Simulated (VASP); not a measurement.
Runs of VASP 6.6.1 on LaBi. The structure is that of space group Pm-3m (No. 221), or close to it. The cells are those of the table. 

```csv
level,cell,cutoff (eV),gap on the mesh (eV),pressure (GPa)
r2SCAN,"a = 4.008 Å, 2 atoms",550,none,1.7
r2SCAN,"a = 4.128 Å, 2 atoms",550,none,(c)
r2SCAN,"a = 3.966 Å, 2 atoms",550,none,3.7
PBE,"a = 4.049 Å, 2 atoms",500,none,0.0
PBE,"a = 4.011 Å, 2 atoms",500,none,1.5
PBE,"a = 4.092 Å, 2 atoms",500,none,-1.5
r2SCAN,"a = 4.089 Å, 2 atoms",550,none,(b)
PBE,"a = 3.970 Å, 2 atoms",500,none,(a)
```

Alike in all rows: task single point; potentials or basis VASP PAW PBE potentials, release 64 (La, Bi_d); no spin polarisation; k mesh 6 × 6 × 6; smearing fermi-dirac 0.02 eV.

Task: Fill in the values left out.

Result: (a) 3.3; (b) -1.6; (c) -3.0.

Caveats: the structure was generated, so it needn't be the stable form of LaBi; spin-orbit coupling is left out, which moves the levels of the heavy elements; the PAW data sets were made with another functional, which shifts forces and pressure a little (at least some runs); the cell stands under pressure (at least some runs).

A k mesh can miss the band edges, and the runs leave out spin-orbit coupling on Bi, La.

A gap of «none» marks levels without a gap at the run's occupations.

Wall time of the runs with 2 atoms in the input: PBE single point (4 runs), 34 to 51 s each; r2SCAN single point (4 runs), 47 s to 7.3 min each. They ran on one MPI rank of various Intel Xeon processors. Launch command: `mpirun -np 1 vasp_std > vasp.out`. This isn't a like-for-like benchmark. The hosts were shared with other jobs, which can slow a run.
